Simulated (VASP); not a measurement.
Runs of VASP 6.6.1 on Sn3Se. The structure is that of space group R-3m (No. 166), or close to it. The cells are those of the table. 

```csv
cell,gap on the mesh (eV),pressure (GPa)
"a = 4.867 Å, angles 101.4°, 4 atoms",none,1.7
"a = 4.758 Å, angles 92.7°, 4 atoms",none,0.0
"a = 5.335 Å, angles 60.0°, 4 atoms",none,31.7
"a = 5.084 Å, angles 67.3°, 4 atoms",none,(a)
```

Alike in all rows: task single point; level PBE; potentials or basis VASP PAW PBE potentials, release 64 (Sn_d, Se); no spin polarisation; k mesh 12 × 12 × 12; cutoff (eV) 520; smearing gaussian 0.15 eV.

Fill in the values left out.

(a) 16.9.

Caveats: spin-orbit coupling is left out, which moves the levels of the heavy elements; the cell stands under pressure (at least some runs); semilocal functionals underestimate gaps, and a narrow one can read as zero (at least some runs).

A k mesh can miss the band edges, and the runs leave out spin-orbit coupling on Se, Sn.

A gap of «none» marks levels without a gap at the run's occupations.

Cost: 4 timed runs behind this (PBE single point; inputs of 4 atoms) took 2.7 to 5.8 min of wall time each, on one MPI rank of AMD EPYC 9R45 (Zen 5) or Intel Xeon 6975P-C (Granite Rapids). Launch command: `mpirun -np 1 vasp_std > vasp.out`. The hosts were shared with other jobs, which can slow a run.
